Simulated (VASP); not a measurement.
# ZrS2 (P-3m1) in VASP: relaxation of cell and atoms with PBEsol

Aim: the relaxation of cell and atoms of ZrS2 with PBEsol.

Everything below comes from runs of VASP 6.6.1. Logs are shortened: lines on timing, memory, paths and dates and some standing lists are left out, and cuts for length are marked.

### Step 1. The cell of the first run

Symmetry: P-3m1, No. 164, trigonal system. Conventional cell: a = 3.627 Å, b = 3.627 Å, c = 5.887 Å, α = 90.00°, β = 90.00°, γ = 120.00°. Zr (site symmetry -3m) has 6 S at 2.55 Å within 3.4 Å. Within 3.4 Å of S (site symmetry 3m) lie 3 Zr at 2.55 Å.

### Step 2. Relaxation of cell and atoms, PBEsol

Contents of INCAR:

```
  ALGO = Normal
  EDIFF = 1E-7
  EDIFFG = -0.015
  ENCUT = 500
  GGA = PS
  GGA_COMPAT = F
  IBRION = 2
  ISIF = 3
  ISMEAR = 0
  KPAR = 4
  LASPH = T
  LCHARG = F
  LREAL = F
  LWAVE = F
  NELM = 120
  NELMIN = 4
  NSW = 80
  PREC = Accurate
  SIGMA = 0.02
```

Contents of KPOINTS:

```
k-points
0
Gamma
  6 6 6
```

Contents of POSCAR:

```
ZrS2
1.0
    0.0000000000      0.0000000000     -5.8867608630
   -3.6273720879      6.2827927542      0.0000000000
    7.2547441758      0.0000000000      0.0000000000
Zr S
4 8
Direct
    0.0000000000      0.5000000000      0.5000000000
    0.0000000000      0.0000000000      0.5000000000
    0.0000000000      0.5000000000      0.0000000000
    0.0000000000      0.0000000000      0.0000000000
    0.2468439128      0.1666666667      0.3333333333
    0.2468439128      0.6666666667      0.3333333333
    0.2468439128      0.1666666667      0.8333333333
    0.2468439128      0.6666666667      0.8333333333
    0.7531560872      0.3333333333      0.1666666667
    0.7531560872      0.8333333333      0.1666666667
    0.7531560872      0.3333333333      0.6666666667
    0.7531560872      0.8333333333      0.6666666667
```

Potentials or basis: VASP PAW PBE potentials, release 64 (Zr_sv, S).

The run is started by

```sh
cat potpaw_PBE.64/Zr_sv/POTCAR potpaw_PBE.64/S/POTCAR > POTCAR
mpirun -np 4 vasp_std > vasp.out
```

OUTCAR:

```text
EDIFF = 1E-7
   EDIFFG = -0.015
   ENCUT = 500
   GGA = PS
   IBRION = 2
   ISIF = 3
   ISMEAR = 0
   LASPH = T
   LREAL = F
   NELM = 120
   NELMIN = 4
   NSW = 80
   PREC = Accurate

 ion  position               nearest neighbor table
   1  0.000  0.500  0.500-   8 2.55   9 2.55   5 2.55  12 2.55  11 2.55   6 2.55   2 3.63   3 3.63
                             4 3.63   3 3.63   2 3.63   4 3.63
   2  0.000  0.000  0.500-   7 2.55  10 2.55   6 2.55  11 2.55   5 2.55  12 2.55   1 3.63   3 3.63
                             4 3.63   4 3.63   1 3.63   3 3.63
   3  0.000  0.500  0.000-   6 2.55  11 2.55  10 2.55   7 2.55   8 2.55   9 2.55   1 3.63   2 3.63
                             4 3.63   1 3.63   4 3.63   2 3.63
   4  0.000  0.000  0.000-   5 2.55  12 2.55   9 2.55   8 2.55  10 2.55   7 2.55   1 3.63   2 3.63
                             3 3.63   2 3.63   3 3.63   1 3.63
   5  0.247  0.167  0.333-   4 2.55   1 2.55   2 2.55
   6  0.247  0.667  0.333-   3 2.55   2 2.55   1 2.55
   7  0.247  0.167  0.833-   2 2.55   3 2.55   4 2.55
   8  0.247  0.667  0.833-   1 2.55   4 2.55   3 2.55
   9  0.753  0.333  0.167-   1 2.55   4 2.55   3 2.55
  10  0.753  0.833  0.167-   2 2.55   3 2.55   4 2.55
  11  0.753  0.333  0.667-   3 2.55   2 2.55   1 2.55
  12  0.753  0.833  0.667-   4 2.55   1 2.55   2 2.55
[... 7 lines left out ...]
 A1 = (  -3.6273720879,   6.2827927542,   0.0000000000)
 A2 = (   7.2547441758,   0.0000000000,   0.0000000000)
 A3 = (   0.0000000000,   0.0000000000,  -5.8867608630)

Analysis of symmetry for initial positions (statically):
=====================================================================
 Subroutine PRICEL returns following result:

  LATTYP: Found a hexagonal cell.
 ALAT       =     3.6273720879
 C/A-ratio  =     1.6228720739

  Lattice vectors:

 A1 = (  -1.8136860440,   3.1413963771,   0.0000000000)
 A2 = (   3.6273720879,   0.0000000000,   0.0000000000)
 A3 = (   0.0000000000,   0.0000000000,  -5.8867608630)

   4 primitive cells build up your supercell.

 Routine SETGRP: Setting up the symmetry group for a
 hexagonal supercell.

 Subroutine GETGRP returns: Found 12 space group operations
 (whereof 12 operations were pure point group operations)
 out of a pool of 24 trial point group operations.

The static configuration has the point symmetry D_3d.

Analysis of symmetry for dynamics (positions and initial velocities):
=====================================================================
 Subroutine PRICEL returns following result:

  LATTYP: Found a hexagonal cell.
 ALAT       =     3.6273720879
 C/A-ratio  =     1.6228720739

  Lattice vectors:

 A1 = (  -1.8136860440,   3.1413963771,   0.0000000000)
 A2 = (   3.6273720879,   0.0000000000,   0.0000000000)
 A3 = (   0.0000000000,   0.0000000000,  -5.8867608630)

   4 primitive cells build up your supercell.

 Routine SETGRP: Setting up the symmetry group for a
 hexagonal supercell.

 Subroutine GETGRP returns: Found 12 space group operations
 (whereof 12 operations were pure point group operations)
 out of a pool of 24 trial point group operations.

The dynamic configuration has the point symmetry D_3d.

 Subroutine INISYM returns: Found 12 space group operations
 (whereof 12 operations are pure point group operations),
 and found     4 'primitive' translations

----------------------------------------------------------------------------------------

                                     Primitive cell

  volume of cell :      67.0797

  direct lattice vectors                    reciprocal lattice vectors
[... 112 lines left out ...]
  Thomas-Fermi vector in A             =   2.298765
   LORBIT       =      0    0 simple, 1 ext, 2 COOP (PROOUT), +10 PAW based schemes
   GGA     = PS    functional components
   LHFCALC =     F    Hartree Fock is set to
   AEXX    =    0.0000 exact exchange contribution
   IVDW    =     0    specifies the selected vdW correction
   LEPSILON=     F    determine dielectric tensor
   LRPA    =     F    only Hartree local field effects (RPA)
 conjugate gradient relaxation of ions
 non-spin polarized calculation
 Gauss-broadening in eV      SIGMA  =   0.02
  energy-cutoff  :      500.00
  volume of cell :      268.32
 maximum number of plane-waves:      6832
 NGX is ok and might be reduce to    48

--------------------------------------- Ionic step        1  -------------------------------------------

 number of electron      96.0000010 magnetization

 Free energy of the ion-electron system (eV)
  ---------------------------------------------------
  ext. energy  EPLUGINS =         0.00000000
  ---------------------------------------------------
  free energy    TOTEN  =       -90.24194553 eV

  energy without entropy =      -90.24194553  energy(sigma->0) =      -90.24194553

------------------------ aborting loop because EDIFF is reached ----------------------------------------

  FORCE on cell =-STRESS in cart. coord.  units (eV):
  Direction    XX          YY          ZZ          XY          YZ          ZX
  --------------------------------------------------------------------------------------
  -------------------------------------------------------------------------------------
  Total        0.0724570      0.0724570      0.1357250      0.0000000      0.0000000      0.0000000
  in kB        0.4326528      0.4326528      0.8104370      0.0000000      0.0000000      0.0000000
  external PRESSURE =       0.5585809 kB  Pullay stress =       0.0000000 kB

 VOLUME and BASIS-vectors are now :
 -----------------------------------------------------------------------------
  energy-cutoff  :      500.00
  volume of cell :      268.32
      direct lattice vectors                 reciprocal lattice vectors
     0.000000000  0.000000000 -5.886760863     0.000000000  0.000000000 -0.169872706
    -3.627372088  6.282792754  0.000000000     0.000000000  0.159164887  0.000000000
     7.254744176  0.000000000  0.000000000     0.137840836  0.079582444  0.000000000

 POSITION                                       TOTAL-FORCE (eV/Angst)
 -----------------------------------------------------------------------------------
      1.81369      3.14140      0.00000        -0.000000     -0.000000     -0.000000
      3.62737      0.00000      0.00000        -0.000000     -0.000000     -0.000000
     -1.81369      3.14140      0.00000        -0.000000     -0.000000     -0.000000
      0.00000      0.00000      0.00000        -0.000000     -0.000000     -0.000000
      1.81369      1.04713     -1.45311        -0.000000      0.000000     -0.017617
     -0.00000      4.18853     -1.45311        -0.000000      0.000000     -0.017617
      5.44106      1.04713     -1.45311        -0.000000      0.000000     -0.017617
      3.62737      4.18853     -1.45311         0.000000      0.000000     -0.017617
      0.00000      2.09426     -4.43365         0.000000     -0.000000      0.017617
     -1.81369      5.23566     -4.43365        -0.000000     -0.000000      0.017617
      3.62737      2.09426     -4.43365         0.000000     -0.000000      0.017617
      1.81369      5.23566     -4.43365         0.000000     -0.000000      0.017617
 -----------------------------------------------------------------------------------
    total drift:                               -0.000000     -0.000000      0.000000

  FREE ENERGIE OF THE ION-ELECTRON SYSTEM (eV)
  ---------------------------------------------------
  free  energy   TOTEN  =       -90.2419455326 eV

  energy  without entropy=      -90.2419455326  energy(sigma->0) =      -90.24194553

--------------------------------------- Ionic step        2  -------------------------------------------

 number of electron      96.0000010 magnetization

 Free energy of the ion-electron system (eV)
  ---------------------------------------------------
  ext. energy  EPLUGINS =         0.00000000
  ---------------------------------------------------
  free energy    TOTEN  =       -90.24194509 eV

  energy without entropy =      -90.24194509  energy(sigma->0) =      -90.24194509

 E-fermi :   4.9728     XC(G=0):  -9.8415

 val. band max:        4.7271321845   @ k =   0.0000   0.1667   0.0000
 cond. band min:       5.4949765743   @ k =   0.5000   0.0000   0.0000
 fundamental gap:      0.7678443898
 Fermi energy:         4.9727581283

 k-point     1 :       0.0000    0.0000    0.0000
  band No.  band energies     occupation
      1     -44.0813      2.00000
      2     -44.0587      2.00000
      3     -44.0587      2.00000
      4     -44.0587      2.00000
      5     -22.3303      2.00000
      6     -22.3303      2.00000
[... 1429 lines left out ...]
     56       7.8338      0.00000
     57       7.9583      0.00000

 [... further k-points ...]
[... 5 lines left out ...]
  --------------------------------------------------------------------------------------
  -------------------------------------------------------------------------------------
  Total       -0.1741678     -0.1741678     -0.1528170      0.0000000     -0.0000000      0.0000000
  in kB       -1.0388126     -1.0388126     -0.9114672      0.0000000     -0.0000000      0.0000000
  external PRESSURE =      -0.9963642 kB  Pullay stress =       0.0000000 kB

 VOLUME and BASIS-vectors are now :
 -----------------------------------------------------------------------------
  energy-cutoff  :      500.00
  volume of cell :      268.62
      direct lattice vectors                 reciprocal lattice vectors
     0.000000000  0.000000000 -5.889972942     0.000000000  0.000000000 -0.169780067
    -3.628428716  6.284622888  0.000000000     0.000000000  0.159118537  0.000000000
     7.256857432  0.000000000  0.000000000     0.137800695  0.079559269  0.000000000

 POSITION                                       TOTAL-FORCE (eV/Angst)
 -----------------------------------------------------------------------------------
      1.81421      3.14231      0.00000         0.000000     -0.000000      0.000000
      0.00000      6.28462      0.00000         0.000000     -0.000000      0.000000
      5.44264      3.14231      0.00000         0.000000     -0.000000      0.000000
      3.62843      6.28462      0.00000         0.000000     -0.000000      0.000000
      1.81421      1.04744     -1.45475        -0.000000     -0.000000      0.006690
     -0.00000      4.18975     -1.45475        -0.000000      0.000000      0.006690
      5.44264      1.04744     -1.45475        -0.000000      0.000000      0.006690
      3.62843      4.18975     -1.45475        -0.000000      0.000000      0.006690
      0.00000      2.09487     -4.43522         0.000000      0.000000     -0.006690
     -1.81421      5.23719     -4.43522         0.000000     -0.000000     -0.006690
      3.62843      2.09487     -4.43522         0.000000     -0.000000     -0.006690
      1.81421      5.23719     -4.43522         0.000000     -0.000000     -0.006690
 -----------------------------------------------------------------------------------
    total drift:                               -0.000000      0.000000      0.000000

  FREE ENERGIE OF THE ION-ELECTRON SYSTEM (eV)
  ---------------------------------------------------
  free  energy   TOTEN  =       -90.2419450892 eV

  energy  without entropy=      -90.2419450892  energy(sigma->0) =      -90.24194509

 reached required accuracy - stopping structural energy minimisation
```

Run time: 4.8 min. Hardware: 4 MPI ranks of AMD EPYC 9755, shared host; peak memory 0.59 GiB.

What came out:

- Free energy: -90.2419 eV
- Relaxed volume: 22.39 Å³/atom
- Relaxed cell: a = 5.890 Å, b = 7.257 Å, c = 7.257 Å, α = 120.00°, β = 90.00°, γ = 90.00°
- Space group after relaxing (to 0.1 Å): P-3m1 (No. 164)
- Ionic steps: 2
- Pressure after relaxing: -0.1 GPa
- Largest force after relaxing: 0.007 eV/Å
- Band gap on the k mesh: 0.77 eV

Forces on the atoms (eV/Å):
```
Zr   0.000  0.000  0.000
Zr   0.000  0.000  0.000
Zr   0.000  0.000  0.000
Zr   0.000  0.000  0.000
S    0.000  0.000  0.007
S    0.000  0.000  0.007
S    0.000  0.000  0.007
S    0.000  0.000  0.007
S    0.000  0.000 -0.007
S    0.000  0.000 -0.007
S    0.000  0.000 -0.007
S    0.000  0.000 -0.007
```

Final structure:
```xyz
12
Lattice="0.0000 0.0000 -5.8900 -3.6284 6.2846 0.0000 7.2569 0.0000 0.0000" Properties=species:S:1:pos:R:3 pbc="T T T"
Zr    1.8142    3.1423    0.0000
Zr    0.0000    6.2846    0.0000
Zr    5.4426    3.1423    0.0000
Zr    3.6284    6.2846    0.0000
S     1.8142    1.0474   -1.4548
S     0.0000    4.1897   -1.4548
S     5.4426    1.0474   -1.4548
S     3.6284    4.1897   -1.4548
S     0.0000    2.0949   -4.4352
S    -1.8142    5.2372   -4.4352
S     3.6284    2.0949   -4.4352
S     1.8142    5.2372   -4.4352
```

Caveat: semilocal functionals underestimate gaps, and a narrow one can read as zero; the PAW data sets were made with another functional, which shifts forces and pressure a little; this functional lacks dispersion, which binds layers or chains, so the pressure and a relaxed spacing across them are unreliable. A k mesh can miss the band edges.
